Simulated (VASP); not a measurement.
# Cs (P6/mmm) in VASP: single point with PBEsol

Aim: the single point of Cs with PBEsol.

All numbers are computed with VASP 6.6.1; they aren't measurements. Logs are shortened: lines on timing, memory, paths and dates and some standing lists are left out, and cuts for length are marked.

### Step 1. The cell of the first run

It takes space group P6/mmm (No. 191, hexagonal). The conventional cell has a = 8.590 Å, b = 8.590 Å, c = 5.145 Å, α = 90.00°, β = 90.00°, γ = 120.00°.

This isn't the form of Cs at room conditions, which is bcc.

### Step 2. Single point, PBEsol

INCAR reads:

```
SYSTEM = Cs
ALGO = Fast
EDIFF = 1E-7
ENCUT = 520
GGA = PS
ISIF = 2
ISMEAR = 0
LASPH = .TRUE.
LCHARG = .FALSE.
LREAL = .FALSE.
LWAVE = .FALSE.
NBANDS = 20
NELM = 100
PREC = Accurate
SIGMA = 0.1
```

KPOINTS reads:

```
k-points
0
G
  6 6 10
  0 0 0
```

POSCAR reads:

```
Cs
1.0
    8.5900180978      0.0000000000      0.0000000000
   -4.2950090489      7.4391738917      0.0000000000
    0.0000000000      0.0000000000      5.1450430993
Cs
3
Direct
    0.0000000000      0.0000000000      0.0000000000
    0.3333333333      0.6666666667      0.5000000000
    0.6666666667      0.3333333333      0.5000000000
```

Potentials or basis: VASP PAW PBE potentials, release 64 (Cs_sv).

Command:

```bash
> cat potpaw_PBE.64/Cs_sv/POTCAR > POTCAR
> mpirun -np 1 vasp_std > vasp.out
```

OUTCAR:

```text
SYSTEM = Cs
   EDIFF = 1E-7
   ENCUT = 520
   GGA = PS
   ISIF = 2
   ISMEAR = 0
   LASPH = .TRUE.
   LREAL = .FALSE.
   NELM = 100
   PREC = Accurate

 ion  position               nearest neighbor table
   1  0.000  0.000  0.000-
   2  0.333  0.667  0.500-
   3  0.667  0.333  0.500-

  LATTYP: Found a hexagonal cell.
 ALAT       =     8.5900180978
 C/A-ratio  =     0.5989560256

  Lattice vectors:

 A1 = (   8.5900180978,   0.0000000000,   0.0000000000)
 A2 = (  -4.2950090489,   7.4391738917,   0.0000000000)
 A3 = (   0.0000000000,   0.0000000000,   5.1450430993)

Analysis of symmetry for initial positions (statically):
=====================================================================
 Subroutine PRICEL returns:
 Original cell was already a primitive cell.

 Routine SETGRP: Setting up the symmetry group for a
 hexagonal supercell.

 Subroutine GETGRP returns: Found 24 space group operations
 (whereof 24 operations were pure point group operations)
 out of a pool of 24 trial point group operations.

The static configuration has the point symmetry D_6h.

Analysis of symmetry for dynamics (positions and initial velocities):
=====================================================================
 Subroutine PRICEL returns:
 Original cell was already a primitive cell.

 Routine SETGRP: Setting up the symmetry group for a
 hexagonal supercell.

 Subroutine GETGRP returns: Found 24 space group operations
 (whereof 24 operations were pure point group operations)
 out of a pool of 24 trial point group operations.

The dynamic configuration has the point symmetry D_6h.

 Subroutine INISYM returns: Found 24 space group operations
 (whereof 24 operations are pure point group operations),
 and found     1 'primitive' translations

----------------------------------------------------------------------------------------

                                     Primitive cell

  volume of cell :     328.7818

  direct lattice vectors                    reciprocal lattice vectors
     8.590018098  0.000000000  0.000000000     0.116414190  0.067211764  0.000000000
    -4.295009049  7.439173892  0.000000000     0.000000000  0.134423528  0.000000000
     0.000000000  0.000000000  5.145043099     0.000000000  0.000000000  0.194361832

  length of vectors
     8.590018098  8.590018098  5.145043099     0.134423528  0.134423528  0.194361832

  position of ions in fractional coordinates (direct lattice)
     0.000000000  0.000000000  0.000000000
     0.333333333  0.666666667  0.500000000
     0.666666667  0.333333333  0.500000000

  ion indices of the primitive-cell ions
   primitive index   ion index
                 1           1
                 2           2
                 3           3

----------------------------------------------------------------------------------------

 KPOINTS: k-points

Automatic generation of k-mesh.
 Grid dimensions read from file:
 generate k-points for:    6    6   10

 Generating k-lattice:

  Cartesian coordinates                     Fractional coordinates (reciprocal lattice)
     0.019402365  0.011201961  0.000000000     0.166666667 -0.000000000  0.000000000
     0.000000000  0.022403921  0.000000000     0.000000000  0.166666667  0.000000000
     0.000000000  0.000000000  0.019436183     0.000000000  0.000000000  0.100000000

  Length of vectors
     0.022403921  0.022403921  0.019436183

  Shift w.r.t. Gamma in fractional coordinates (k-lattice)
     0.000000000  0.000000000  0.000000000

 Subroutine IBZKPT returns following result:
 ===========================================

 Found     42 irreducible k-points:

 Following reciprocal coordinates:
            Coordinates               Weight
  0.000000  0.000000  0.000000      1.000000
  0.166667 -0.000000  0.000000      6.000000
  0.333333  0.000000  0.000000      6.000000
  0.500000  0.000000  0.000000      3.000000
  0.166667  0.166667  0.000000      6.000000
  0.333333  0.166667  0.000000     12.000000
[... 16 lines left out ...]
  0.166667 -0.000000  0.300000     12.000000
  0.333333  0.000000  0.300000     12.000000
 [... further k-points ...]
   k-points           NKPTS =     42   k-points in BZ     NKDIM =     42   number of bands    NBANDS=     20
   number of dos      NEDOS =    301   number of ions     NIONS =      3
   total plane-waves  NPLWV = 163840
   dimension x,y,z NGX =    64 NGY =   64 NGZ =   40
   dimension x,y,z NGXF=   128 NGYF=  128 NGZF=   80
   ions per type =               3
   NGX,Y,Z   is equivalent  to a cutoff of  12.39, 12.39, 12.92 a.u.
   NGXF,Y,Z  is equivalent  to a cutoff of  24.77, 24.77, 25.85 a.u.
 SYSTEM =  Cs
   PREC   = accura    normal or accurate (medium, high low for compatibility)
   ISTART =      0    job   : 0-new  1-cont  2-samecut
   ICHARG =      2    charge: 1-file 2-atom 10-const
   ISPIN  =      1    spin polarized calculation?
   LNONCOLLINEAR =      F non collinear calculations
   LSORBIT =      F    spin-orbit coupling
   LASPH  =      T    aspherical Exc in radial PAW
   ENCUT  =  520.0 eV  38.22 Ry    6.18 a.u.  15.97 15.97  9.57*2*pi/ulx,y,z
   NELM   =    100;   NELMIN=  2; NELMDL= -5     # of ELM steps
   EDIFF  = 0.1E-06   stopping-criterion for ELM
   LREAL  =      F    real-space projection
   EDIFFG = 0.1E-05   stopping-criterion for IOM
   NSW    =      0    number of steps for IOM
   IBRION =     -1    ionic relax: 0-MD 1-quasi-New 2-CG
   NFREE  =      0    steps in history (QN), initial steepest desc. (CG)
   ISIF   =      2    stress and relaxation
   ISYM   =      2    0-nonsym 1-usesym 2-fastsym
   POTIM  = 0.5000    time-step for ionic-motion
   TEBEG  =    0.0;   TEEND  =   0.0 temperature during run
   PSTRESS=    0.0 pullay stress
   NELECT =      27.0000    total number of electrons
   NUPDOWN=      -1.0000    fix difference up-down
   EMIN   =  10.00;   EMAX   =-10.00  energy-range for DOS
   EFERMI =   0.00;   METHOD = LEGACY
   ISMEAR =     0;   SIGMA  =   0.10  broadening in eV -4-tet -1-fermi 0-gaus
   EFERMI_NEDOS =   21; number of points for ismear=-14 and -15
   IALGO  =     68    algorithm
   IMIX   =      4    mixing-type and parameters
     AMIX     =   0.40;   BMIX     =  1.00
     AMIX_MAG =   1.60;   BMIX_MAG =  1.00
  volume/ion in A,a.u.               =     109.59       739.58
  Fermi-wavevector in a.u.,A,eV,Ry     =   0.711585  1.344701  6.889355  0.506353
  Thomas-Fermi vector in A             =   1.798735
   LORBIT       =      0    0 simple, 1 ext, 2 COOP (PROOUT), +10 PAW based schemes
   GGA     = PS    functional components
   LHFCALC =     F    Hartree Fock is set to
   AEXX    =    0.0000 exact exchange contribution
   IVDW    =     0    specifies the selected vdW correction
   LEPSILON=     F    determine dielectric tensor
   LRPA    =     F    only Hartree local field effects (RPA)
 non-spin polarized calculation
 RMM-DIIS sequential band-by-band and
 Gauss-broadening in eV      SIGMA  =   0.10
  energy-cutoff  :      520.00
  volume of cell :      328.78
 maximum number of plane-waves:      8899
 NGX is ok and might be reduce to    64

 number of electron      27.0000002 magnetization

 Free energy of the ion-electron system (eV)
  ---------------------------------------------------
  ext. energy  EPLUGINS =         0.00000000
  ---------------------------------------------------
  free energy    TOTEN  =        -2.80943963 eV

  energy without entropy =       -2.78932733  energy(sigma->0) =       -2.79938348

 E-fermi :   0.5010     XC(G=0):  -5.6022

 val. band max:        0.4942423012   @ k =   0.5000   0.0000   0.0000
 cond. band min:       0.5210756758   @ k =   0.1667   0.1667   0.0000
 fundamental gap:      0.0268333747
 Fermi energy:         0.5010039508

 k-point     1 :       0.0000    0.0000    0.0000
  band No.  band energies     occupation
      1     -23.3633      2.00000
      2     -23.3518      2.00000
      3     -23.2695      2.00000
      4     -10.2126      2.00000
      5     -10.2126      2.00000
      6     -10.1200      2.00000
[... 12 lines left out ...]
     19       1.5236      0.00000
     20       2.7132      0.00000

 k-point     2 :       0.1667   -0.0000    0.0000
  band No.  band energies     occupation
      1     -23.3626      2.00000
      2     -23.3525      2.00000
      3     -23.2695      2.00000
      4     -10.2194      2.00000
      5     -10.2107      2.00000
      6     -10.1122      2.00000
[... 12 lines left out ...]
     19       1.9853      0.00000
     20       2.7427      0.00000

 k-point     3 :       0.3333    0.0000    0.0000
  band No.  band energies     occupation
      1     -23.3608      2.00000
      2     -23.3542      2.00000
      3     -23.2695      2.00000
      4     -10.2307      2.00000
      5     -10.1985      2.00000
      6     -10.1135      2.00000
[... 12 lines left out ...]
     19       2.2778      0.00000
     20       2.5986      0.00000

 k-point     4 :       0.5000    0.0000    0.0000
  band No.  band energies     occupation
      1     -23.3594      2.00000
      2     -23.3556      2.00000
      3     -23.2696      2.00000
      4     -10.2355      2.00000
      5     -10.1839      2.00000
      6     -10.1300      2.00000
[... 12 lines left out ...]
     19       2.1719      0.00000
     20       2.1962      0.00000

 k-point     5 :       0.1667    0.1667    0.0000
  band No.  band energies     occupation
      1     -23.3613      2.00000
      2     -23.3537      2.00000
      3     -23.2695      2.00000
      4     -10.2257      2.00000
      5     -10.2052      2.00000
      6     -10.1116      2.00000
[... 12 lines left out ...]
     19       2.2394      0.00000
     20       2.6319      0.00000

 k-point     6 :       0.3333    0.1667    0.0000
  band No.  band energies     occupation
      1     -23.3594      2.00000
      2     -23.3556      2.00000
      3     -23.2696      2.00000
      4     -10.2307      2.00000
      5     -10.1881      2.00000
      6     -10.1344      2.00000
[... 12 lines left out ...]
     19       2.2193      0.00000
     20       2.3164      0.00000

 k-point     7 :       0.3333    0.3333    0.0000
  band No.  band energies     occupation
      1     -23.3575      2.00000
      2     -23.3575      2.00000
      3     -23.2696      2.00000
      4     -10.2281      2.00000
      5     -10.1665      2.00000
      6     -10.1665      2.00000
[... 12 lines left out ...]
     19       2.2959      0.00000
     20       2.2996      0.00000
[... 277 lines left out ...]
 k-point    20 :       0.3333    0.1667    0.2000
  band No.  band energies     occupation
      1     -23.3578      2.00000
      2     -23.3540      2.00000
      3     -23.2680      2.00000
      4     -10.2245      2.00000
      5     -10.1811      2.00000
      6     -10.1379      2.00000
[... 12 lines left out ...]
     19       2.2430      0.00000
     20       2.3518      0.00000

 k-point    21 :       0.3333    0.3333    0.2000
  band No.  band energies     occupation
      1     -23.3559      2.00000
      2     -23.3559      2.00000
      3     -23.2680      2.00000
      4     -10.2252      2.00000
      5     -10.1589      2.00000
      6     -10.1589      2.00000
[... 12 lines left out ...]
     19       2.2171      0.00000
     20       2.2251      0.00000

 k-point    22 :       0.0000    0.0000    0.3000
  band No.  band energies     occupation
      1     -23.3601      2.00000
      2     -23.3489      2.00000
      3     -23.2665      2.00000
      4     -10.2023      2.00000
      5     -10.2023      2.00000
      6     -10.1810      2.00000
[... 12 lines left out ...]
     19       2.6143      0.00000
     20       2.7357      0.00000

 k-point    23 :       0.1667   -0.0000    0.3000
  band No.  band energies     occupation
      1     -23.3595      2.00000
      2     -23.3496      2.00000
      3     -23.2665      2.00000
      4     -10.2064      2.00000
      5     -10.1985      2.00000
      6     -10.1804      2.00000
[... 12 lines left out ...]
     19       2.4700      0.00000
     20       2.6919      0.00000

 k-point    24 :       0.3333    0.0000    0.3000
  band No.  band energies     occupation
      1     -23.3578      2.00000
      2     -23.3513      2.00000
      3     -23.2665      2.00000
      4     -10.2136      2.00000
      5     -10.1899      2.00000
      6     -10.1772      2.00000
[... 12 lines left out ...]
     19       2.1140      0.00000
     20       2.5211      0.00000

 [... further k-points ...]

------------------------ aborting loop because EDIFF is reached ----------------------------------------

  FORCE on cell =-STRESS in cart. coord.  units (eV):
  Direction    XX          YY          ZZ          XY          YZ          ZX
  --------------------------------------------------------------------------------------
  -------------------------------------------------------------------------------------
  Total       -0.0101540     -0.0101540     -0.0262525      0.0000000     -0.0000000      0.0000000
  in kB       -0.0494811     -0.0494811     -0.1279303      0.0000000     -0.0000000      0.0000000
  external PRESSURE =      -0.0756309 kB  Pullay stress =       0.0000000 kB

 VOLUME and BASIS-vectors are now :
 -----------------------------------------------------------------------------
  energy-cutoff  :      520.00
  volume of cell :      328.78
      direct lattice vectors                 reciprocal lattice vectors
     8.590018098  0.000000000  0.000000000     0.116414190  0.067211764  0.000000000
    -4.295009049  7.439173892  0.000000000     0.000000000  0.134423528  0.000000000
     0.000000000  0.000000000  5.145043099     0.000000000  0.000000000  0.194361832

 POSITION                                       TOTAL-FORCE (eV/Angst)
 -----------------------------------------------------------------------------------
      0.00000      0.00000      0.00000         0.000000      0.000000      0.000000
     -0.00000      4.95945      2.57252         0.000000      0.000000      0.000000
      4.29501      2.47972      2.57252        -0.000000      0.000000     -0.000000
 -----------------------------------------------------------------------------------
    total drift:                                0.000000     -0.000000      0.000000

  FREE ENERGIE OF THE ION-ELECTRON SYSTEM (eV)
  ---------------------------------------------------
  free  energy   TOTEN  =        -2.8094396287 eV

  energy  without entropy=       -2.7893273255  energy(sigma->0) =       -2.79938348
```

It took 6.5 min on 1 thread of Intel Xeon 6975P-C (Granite Rapids), shared host; peak memory 0.53 GiB.

What came out:

| Property | Result |
| --- | --- |
| Free energy | -2.8094 eV |
| Pressure | 0.0 GPa |
| Band gap on the k mesh | zero (an odd number of electrons rules out a gap without spin polarisation) |

Caveat: the PAW data sets were made with another functional, which shifts forces and pressure a little; spin-orbit coupling is left out, which moves the levels of the heavy elements.

The gap in the log of VASP goes by the Fermi energy; the results here count the filled bands.